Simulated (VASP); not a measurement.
Runs of VASP 6.6.1 on Nb. The structure is that of space group Im-3m (No. 229), or close to it. The cells are those of the table. 

```csv
task,level,spin,cell,k mesh,cutoff (eV),smearing,k mesh for the DOS,occupations for the DOS,gap on the mesh (eV),pressure (GPa),moment (μB)
relaxation of cell and atoms,RPBE,off,"relaxed from a = 2.882 Å, angles 109.5°, 1 atom",11 × 11 × 11,500,fermi-dirac 0.05 eV,-,-,none,0.0,-
single point,PBE,"non-collinear, zero start, SOC","a = 2.882 Å, angles 109.5°, 1 atom",8 × 8 × 8,500,fermi-dirac 0.05 eV,-,-,-,-2.7,0.00
single point,"b88 exchange, pbe correlation",off,"a = 2.882 Å, angles 109.5°, 1 atom",11 × 11 × 11,500,fermi-dirac 0.05 eV,-,-,none,-2.7,-
single point,PBE,off,"a = 2.882 Å, angles 109.5°, 1 atom",8 × 8 × 8,500,fermi-dirac 0.05 eV,-,-,none,-2.7,-
single point,RPBE,off,"a = 2.887 Å, angles 109.5°, 1 atom",11 × 11 × 11,500,fermi-dirac 0.05 eV,-,-,none,-0.4,-
single point,PBE,off,"a = 2.863 Å, angles 108.9, 108.9, 110.6°, 1 atom",11 × 11 × 11,500,fermi-dirac 0.05 eV,-,-,none,(a),-
single point,PBEsol,"non-collinear, zero start, SOC","a = 2.882 Å, angles 109.5°, 1 atom",11 × 11 × 11,400,fermi-dirac 0.1 eV,17 × 17 × 17,tetrahedron,-,-,0.00
single point,PBEsol,"non-collinear, zero start, SOC","a = 2.882 Å, angles 109.5°, 1 atom",8 × 8 × 8,500,fermi-dirac 0.05 eV,-,-,-,-8.5,0.00
```

Alike in all rows: potentials or basis VASP PAW PBE potentials, release 64 (Nb_sv).

Problem. Estimate the missing entries.

Solution. (a) 1.1.

Caveats: the PAW data sets were made with another functional, which shifts forces and pressure a little (at least some runs); the cell stands under tension (at least some runs).

A k mesh can miss the band edges, and rows without SOC leave out spin-orbit coupling on Nb.

A gap of «none» marks levels without a gap at the run's occupations.

Cost: 8 timed runs behind this needed 6.1 to 92 s of wall time each (median 16 s), on one MPI rank of various AMD EPYC and Intel Xeon processors. Among them: RPBE single point, 6.1 s; PBE single point (2 runs), 8.8 to 17 s each; RPBE cell relaxation, 15 s; PBEsol single point with spin-orbit coupling, 23 s; PBE single point with spin-orbit coupling, 33 s. Launch command of the longest: `mpirun -np 1 vasp_ncl > vasp.out`. This isn't a like-for-like benchmark. The hosts were shared with other jobs.
